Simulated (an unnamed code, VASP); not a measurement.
Given: the input of a run of the unnamed code on La2O3.

input.yaml

```yaml
crystal:
  lattice:
    - [3.930777878, 0.0, 0.0]
    - [-1.965388939, 3.404153499, 0.0]
    - [0.0, 0.0, 6.11195352]
  atoms:
    - { symbol: La, position: [0.339467, 0.658808, 0.24598] }
    - { symbol: La, position: [0.675463, 0.338737, 0.755228] }
    - { symbol: O, position: [0.005562, 0.002475, -0.003356] }
    - { symbol: O, position: [0.336211, 0.664329, 0.650156] }
    - { symbol: O, position: [0.671944, 0.326646, 0.356986] }
kpoints:
  mp_grid: { grid: [8, 8, 5] }
scf:
  occupations: { method: fermi_dirac, width: 0.05 }
hamiltonian:
  xc: pbesol
  pseudopotentials: { kind: all_electron, lapw: { basis_error: 0.001 } }
output:
  forces: true
  stress: true
  eigenvalues: true
  populations: true
```

Potentials or basis: all-electron LAPW, scalar-relativistic.

Command:

```bash
$ dft run input.yaml --threads 4 --pin off --max-ram 14336MiB --backend cpu --events-out ev --progress --plain --runs-dir out
```

Q: Translate it to VASP 6.6.1. Potentials there: VASP PAW PBE potentials, release 64 (La, O).

A: As run (the cutoff follows the program's own potentials):

INCAR

```
SYSTEM = La2O3
ALGO     = Normal         ! electronic algorithm
EDIFF    = 1E-6           ! SCF threshold, eV
ENCUT    = 520            ! plane-wave cutoff, eV
GGA      = PS             ! functional
ISIF     = 2              ! what is computed and relaxed
ISMEAR   = -1             ! smearing method
LASPH    = .True.         ! aspherical terms in the spheres
LCHARG   = .True.         ! write CHGCAR
LELF     = .True.         ! ELF
LREAL    = .False.        ! projectors in reciprocal space
LVHAR    = .True.       
LWAVE    = .False.        ! write WAVECAR
NBANDS   = 28             ! bands
NELM     = 60             ! most SCF steps
PREC     = Accurate       ! precision mode
SIGMA    = 0.05           ! smearing width, eV
```

The input KPOINTS:

```
k-points
0
Gamma
  8 8 5
  0 0 0
```

The input POSCAR:

```
La2O3
1.0
    3.9307778780      0.0000000000      0.0000000000
   -1.9653889390      3.4041534990      0.0000000000
    0.0000000000      0.0000000000      6.1119535200
La O
2 3
Direct
    0.3394670000      0.6588080000      0.2459800000
    0.6754630000      0.3387370000      0.7552280000
    0.0055620000      0.0024750000     -0.0033560000
    0.3362110000      0.6643290000      0.6501560000
    0.6719440000      0.3266460000      0.3569860000
```

Potentials or basis: VASP PAW PBE potentials, release 64 (La, O).

Command:

```bash
$ cat potpaw_PBE.64/La/POTCAR potpaw_PBE.64/O/POTCAR > POTCAR
$ mpirun -np 1 vasp_std > vasp.out
```

Both were run:

|  | VASP | unnamed code | unnamed code less VASP |
| --- | --- | --- | --- |
| gap on the k mesh at the Fermi level (eV) | 3.80 | 3.78 | -0.022 |
| least direct gap on the mesh (eV) | 3.96 | 3.94 | -0.013 |
| pressure (GPa) | -3.3 | -3.1 | +0.22 |
| traceless stress, the component that is largest in VASP (GPa) | -0.50 | -0.48 | +0.011 |
| rms of the force components (eV/Å) | 0.135 | 0.134 | -0.0017 |

VASP's potentials were made for PBE, not for PBEsol. Atom by atom the forces differ by 0.003 eV/Å (rms over components). The unnamed code ran all-electron here, and VASP with PAW potentials.

Neither program's run includes spin-orbit coupling.

Run times:

|  | unnamed code | VASP |
| --- | --- | --- |
| wall time | 52 s | not given |
| run on | 4 threads | 1 core |
| processor | Intel Xeon 6975P-C (Granite Rapids) | AMD EPYC 7R43 (Zen 3) |
| launch command | `dft run input.yaml --threads 4 --pin off --max-ram 14336MiB --backend cpu --events-out ev --progress --plain --runs-dir out` | `mpirun -np 1 vasp_std > vasp.out` |

Each time is that of a single run on a shared host, so it is rough. A time includes anything else that the run computed. The unnamed code was a development build.
